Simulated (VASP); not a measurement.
# PbO2 (Fm-3m) in VASP: single point with PBEsol+D4

Aim: the single point of PbO2 with PBEsol+D4.

Everything below comes from runs of VASP 6.6.1. Logs are shortened: lines on timing, memory, paths and dates and some standing lists are left out, and cuts for length are marked.

## (1) The cell of the first run

It takes space group Fm-3m (No. 225, cubic). The conventional cell has a = 5.140 Å, b = 5.140 Å, c = 5.140 Å, α = 90.00°, β = 90.00°, γ = 90.00°. Pb (site symmetry m-3m) has 8 O at 2.23 Å within 2.9 Å. O (site symmetry -43m) has 4 Pb at 2.23 Å and 6 O at 2.57 Å within 2.9 Å.

## (2) Single point, PBEsol+D4

File INCAR:

```
SYSTEM = PbO2
PREC     = Accurate       ! precision mode
ENCUT    = 600            ! plane-wave cutoff, eV
EDIFF    = 1E-6           ! SCF threshold, eV
ISMEAR   = -1             ! smearing method
SIGMA    = 0.1            ! smearing width, eV
LREAL    = .False.        ! projectors in reciprocal space
LASPH    = .True.         ! aspherical terms in the spheres
NELM     = 120            ! most SCF steps
ALGO     = Normal         ! electronic algorithm
ISIF     = 2              ! what is computed and relaxed
LWAVE    = .False.        ! write WAVECAR
LCHARG   = .True.         ! write CHGCAR
GGA      = PS             ! functional
IVDW     = 13             ! dispersion correction
LELF     = .True.         ! ELF
LVHAR    = .True.       
NBANDS   = 20             ! bands
GGA_COMPAT= .False.
```

File KPOINTS:

```
Automatic mesh
0
Gamma
  8 8 8
  0 0 0
```

File POSCAR:

```
PbO2
1.0
    3.6345290000      0.0000000000      0.0000000000
    1.8172645000      3.1475944448      0.0000000000
    1.8172645000      1.0491981483      2.9675805018
Pb O
1 2
Direct
    0.0000000000      0.0000000000      0.0000000000
    0.2500000000      0.2500000000      0.2500000000
    0.7500000000      0.7500000000      0.7500000000
```

Potentials or basis: VASP PAW PBE potentials, release 64 (Pb_d, O).

Command:

```bash
$ cat potpaw_PBE.64/Pb_d/POTCAR potpaw_PBE.64/O/POTCAR > POTCAR
$ mpirun -np 1 vasp_std > vasp.out
```

OUTCAR:

```text
SYSTEM = PbO2
   PREC = Accurate
   ENCUT = 600
   EDIFF = 1E-6
   ISMEAR = -1
   LREAL = .False.
   LASPH = .True.
   NELM = 120
   ISIF = 2
   GGA = PS
   IVDW = 13

 ion  position               nearest neighbor table
   1  0.000  0.000  0.000-   3 2.23   2 2.23   3 2.23   2 2.23   2 2.23   3 2.23   3 2.23   2 2.23

   2  0.250  0.250  0.250-   1 2.23   1 2.23   1 2.23   1 2.23
   3  0.750  0.750  0.750-   1 2.23   1 2.23   1 2.23   1 2.23

  LATTYP: Found a face centered cubic cell.
 ALAT       =     5.1400002046

  Lattice vectors:

 A1 = (   3.6345290000,   0.0000000000,   0.0000000000)
 A2 = (   1.8172645000,   3.1475944448,   0.0000000000)
 A3 = (   1.8172645000,   1.0491981483,   2.9675805018)

Analysis of symmetry for initial positions (statically):
=====================================================================
 Subroutine PRICEL returns:
 Original cell was already a primitive cell.

 Routine SETGRP: Setting up the symmetry group for a
 face centered cubic supercell.

 Subroutine GETGRP returns: Found 48 space group operations
 (whereof 48 operations were pure point group operations)
 out of a pool of 48 trial point group operations.

The static configuration has the point symmetry O_h .

Analysis of symmetry for dynamics (positions and initial velocities):
=====================================================================
 Subroutine PRICEL returns:
 Original cell was already a primitive cell.

 Routine SETGRP: Setting up the symmetry group for a
 face centered cubic supercell.

 Subroutine GETGRP returns: Found 48 space group operations
 (whereof 48 operations were pure point group operations)
 out of a pool of 48 trial point group operations.

The dynamic configuration has the point symmetry O_h .

 Subroutine INISYM returns: Found 48 space group operations
 (whereof 48 operations are pure point group operations),
 and found     1 'primitive' translations

----------------------------------------------------------------------------------------

                                     Primitive cell

  volume of cell :      33.9492

  direct lattice vectors                    reciprocal lattice vectors
     3.634529000  0.000000000  0.000000000     0.275138814 -0.158851469 -0.112324951
     1.817264500  3.147594445  0.000000000     0.000000000  0.317702937 -0.112324951
     1.817264500  1.049198148  2.967580502     0.000000000  0.000000000  0.336974852

  length of vectors
     3.634529000  3.634529000  3.634529000     0.336974852  0.336974852  0.336974852

  position of ions in fractional coordinates (direct lattice)
     0.000000000  0.000000000  0.000000000
     0.250000000  0.250000000  0.250000000
     0.750000000  0.750000000  0.750000000

  ion indices of the primitive-cell ions
   primitive index   ion index
                 1           1
                 2           2
                 3           3

----------------------------------------------------------------------------------------

 KPOINTS: Automatic mesh

Automatic generation of k-mesh.
 Grid dimensions read from file:
 generate k-points for:    8    8    8

 Generating k-lattice:

  Cartesian coordinates                     Fractional coordinates (reciprocal lattice)
     0.034392352 -0.019856434 -0.014040619     0.125000000  0.000000000  0.000000000
     0.000000000  0.039712867 -0.014040619     0.000000000  0.125000000 -0.000000000
     0.000000000  0.000000000  0.042121856     0.000000000  0.000000000  0.125000000

  Length of vectors
     0.042121856  0.042121856  0.042121856

  Shift w.r.t. Gamma in fractional coordinates (k-lattice)
     0.000000000  0.000000000  0.000000000

 Subroutine IBZKPT returns following result:
 ===========================================

 Found     29 irreducible k-points:

 Following reciprocal coordinates:
            Coordinates               Weight
  0.000000  0.000000  0.000000      1.000000
  0.125000  0.000000  0.000000      8.000000
  0.250000  0.000000  0.000000      8.000000
  0.375000  0.000000  0.000000      8.000000
  0.500000  0.000000  0.000000      4.000000
  0.125000  0.125000  0.000000      6.000000
[... 16 lines left out ...]
  0.500000  0.250000  0.125000     48.000000
 -0.375000  0.250000  0.125000     24.000000
 [... further k-points ...]
   k-points           NKPTS =     29   k-points in BZ     NKDIM =     29   number of bands    NBANDS=     20
   number of dos      NEDOS =    301   number of ions     NIONS =      3
   total plane-waves  NPLWV =  27000
   dimension x,y,z NGX =    30 NGY =   30 NGZ =   30
   dimension x,y,z NGXF=    60 NGYF=   60 NGZF=   60
   ions per type =               1   2
   NGX,Y,Z   is equivalent  to a cutoff of  13.72, 13.72, 13.72 a.u.
   NGXF,Y,Z  is equivalent  to a cutoff of  27.44, 27.44, 27.44 a.u.
 SYSTEM =  PbO2
   PREC   = accura    normal or accurate (medium, high low for compatibility)
   ISTART =      0    job   : 0-new  1-cont  2-samecut
   ICHARG =      2    charge: 1-file 2-atom 10-const
   ISPIN  =      1    spin polarized calculation?
   LNONCOLLINEAR =      F non collinear calculations
   LSORBIT =      F    spin-orbit coupling
   LASPH  =      T    aspherical Exc in radial PAW
   ENCUT  =  600.0 eV  44.10 Ry    6.64 a.u.   7.26  7.26  7.26*2*pi/ulx,y,z
   NELM   =    120;   NELMIN=  2; NELMDL= -5     # of ELM steps
   EDIFF  = 0.1E-05   stopping-criterion for ELM
   LREAL  =      F    real-space projection
[... 7 lines left out ...]
   TEBEG  =    0.0;   TEEND  =   0.0 temperature during run
   PSTRESS=    0.0 pullay stress
   NELECT =      26.0000    total number of electrons
   NUPDOWN=      -1.0000    fix difference up-down
   EMIN   =  10.00;   EMAX   =-10.00  energy-range for DOS
   EFERMI =   0.00;   METHOD = LEGACY
   ISMEAR =    -1;   SIGMA  =   0.10  broadening in eV -4-tet -1-fermi 0-gaus
   EFERMI_NEDOS =   21; number of points for ismear=-14 and -15
   IALGO  =     38    algorithm
   IMIX   =      4    mixing-type and parameters
     AMIX     =   0.40;   BMIX     =  1.00
     AMIX_MAG =   1.60;   BMIX_MAG =  1.00
  volume/ion in A,a.u.               =      11.32        76.37
  Fermi-wavevector in a.u.,A,eV,Ry     =   1.497808  2.830447 30.523701  2.243429
  Thomas-Fermi vector in A             =   2.609648
   LORBIT       =      0    0 simple, 1 ext, 2 COOP (PROOUT), +10 PAW based schemes
   GGA     = PS    functional components
   LHFCALC =     F    Hartree Fock is set to
   AEXX    =    0.0000 exact exchange contribution
   IVDW    =    13    specifies the selected vdW correction
   LEPSILON=     F    determine dielectric tensor
   LRPA    =     F    only Hartree local field effects (RPA)
 non-spin polarized calculation
  energy-cutoff  :      600.00
  volume of cell :       33.95
 maximum number of plane-waves:      1158
 NGX is ok and might be reduce to    30

 number of electron      25.9999996 magnetization

 Free energy of the ion-electron system (eV)
  ---------------------------------------------------
  ext. energy  EPLUGINS =         0.00000000
  ---------------------------------------------------
  free energy    TOTEN  =       -16.54945933 eV

  energy without entropy =      -16.54281398  energy(sigma->0) =      -16.54613665

 E-fermi :   7.8082     XC(G=0): -12.2556

 val. band max:        7.6087156228   @ k =  -0.2500   0.5000   0.2500
 cond. band min:       8.0003920620   @ k =   0.1250   0.0000   0.0000
 fundamental gap:      0.3916764391
 Fermi energy:         7.8082041943

 k-point     1 :       0.0000    0.0000    0.0000
  band No.  band energies     occupation
      1     -12.2635      2.00000
      2      -8.3616      2.00000
      3      -8.3616      2.00000
      4      -8.3616      2.00000
      5      -8.3261      2.00000
      6      -7.8997      2.00000
[... 12 lines left out ...]
     19      23.7969      0.00000
     20      23.7969      0.00000

 k-point     2 :       0.1250    0.0000    0.0000
  band No.  band energies     occupation
      1     -12.0999      2.00000
      2      -9.2369      2.00000
      3      -8.3293      2.00000
      4      -8.3293      2.00000
      5      -7.9027      2.00000
      6      -7.9027      2.00000
[... 12 lines left out ...]
     19      23.7074      0.00000
     20      23.7074      0.00000

 k-point     3 :       0.2500    0.0000    0.0000
  band No.  band energies     occupation
      1     -11.6940      2.00000
      2      -9.8797      2.00000
      3      -8.2651      2.00000
      4      -8.2651      2.00000
      5      -7.8930      2.00000
      6      -7.8930      2.00000
[... 12 lines left out ...]
     19      23.5743      0.00000
     20      23.5743      0.00000

 k-point     4 :       0.3750    0.0000    0.0000
  band No.  band energies     occupation
      1     -11.3590      2.00000
      2     -10.0636      2.00000
      3      -8.2293      2.00000
      4      -8.2293      2.00000
      5      -7.8503      2.00000
      6      -7.8503      2.00000
[... 12 lines left out ...]
     19      23.4696      0.00000
     20      23.5381      0.00000

 k-point     5 :       0.5000    0.0000    0.0000
  band No.  band energies     occupation
      1     -11.2990      2.00000
      2      -9.9671      2.00000
      3      -8.2235      2.00000
      4      -8.2235      2.00000
      5      -7.8222      2.00000
      6      -7.8222      2.00000
[... 12 lines left out ...]
     19      23.3809      0.00000
     20      23.3809      0.00000
[... 353 lines left out ...]
      6      -7.7894      2.00000
[... 12 lines left out ...]
     19      23.7309      0.00000
     20      25.6409      0.00000

 k-point    22 :       0.3750    0.2500    0.1250
  band No.  band energies     occupation
      1     -11.3358      2.00000
      2     -10.3154      2.00000
      3      -8.1572      2.00000
      4      -8.1002      2.00000
      5      -7.9517      2.00000
      6      -7.8161      2.00000
[... 12 lines left out ...]
     19      23.7240      0.00000
     20      26.1430      0.00000

 k-point    23 :       0.5000    0.2500    0.1250
  band No.  band energies     occupation
      1     -11.0442      2.00000
      2     -10.4897      2.00000
      3      -8.0978      2.00000
      4      -8.0444      2.00000
      5      -7.8815      2.00000
      6      -7.6030      2.00000
[... 12 lines left out ...]
     19      23.7231      0.00000
     20      25.9307      0.00000

 k-point    24 :      -0.3750    0.2500    0.1250
  band No.  band energies     occupation
      1     -11.0303      2.00000
      2     -10.4219      2.00000
      3      -8.0873      2.00000
      4      -8.0297      2.00000
      5      -7.8484      2.00000
      6      -7.3441      2.00000
[... 12 lines left out ...]
     19      23.7204      0.00000
     20      26.1113      0.00000

 [... further k-points ...]

------------------------ aborting loop because EDIFF is reached ----------------------------------------

  DFT-D4 for vdW energy calculation

  Edisp (eV):   -0.54333

  FORCE on cell =-STRESS in cart. coord.  units (eV):
  Direction    XX          YY          ZZ          XY          YZ          ZX
  --------------------------------------------------------------------------------------
  -------------------------------------------------------------------------------------
  Total       4.15674     4.15674     4.15674    -0.00000     0.00000    -0.00000
  in kB     196.17049   196.17049   196.17049    -0.00000     0.00000    -0.00000
  external pressure =      196.17 kB  Pullay stress =        0.00 kB

 VOLUME and BASIS-vectors are now :
 -----------------------------------------------------------------------------
  energy-cutoff  :      600.00
  volume of cell :       33.95
      direct lattice vectors                 reciprocal lattice vectors
     3.634529000  0.000000000  0.000000000     0.275138814 -0.158851469 -0.112324951
     1.817264500  3.147594445  0.000000000     0.000000000  0.317702937 -0.112324951
     1.817264500  1.049198148  2.967580502     0.000000000  0.000000000  0.336974852

 POSITION                                       TOTAL-FORCE (eV/Angst)
 -----------------------------------------------------------------------------------
      0.00000      0.00000      0.00000         0.000000      0.000000     -0.000000
      1.81726      1.04920      0.74190         0.000000     -0.000000      0.000000
      5.45179      3.14759      2.22569        -0.000000     -0.000000     -0.000000
 -----------------------------------------------------------------------------------
    total drift:                               -0.000000      0.000000     -0.000000

  FREE ENERGIE OF THE ION-ELECTRON SYSTEM (eV)
  ---------------------------------------------------
  free  energy   TOTEN  =       -17.0927911549 eV

  energy  without entropy=      -17.0861458024  energy(sigma->0) =      -17.08946848
```

It took 20 s on 1 thread of Intel Xeon 8481C, shared host; peak memory 0.18 GiB.

Results:

- Free energy: -17.0928 eV
- Pressure: 19.6 GPa
- Band gap on the k mesh: zero (bands 13 and 14 overlap by 1.59 eV)
- Dispersion energy per atom: -0.181 eV

Caveat: the cell stands under pressure; the PAW data sets were made with another functional, which shifts forces and pressure a little; spin-orbit coupling is left out, which moves the levels of the heavy elements.

The gap in the log of VASP goes by the Fermi energy; the results here count the filled bands.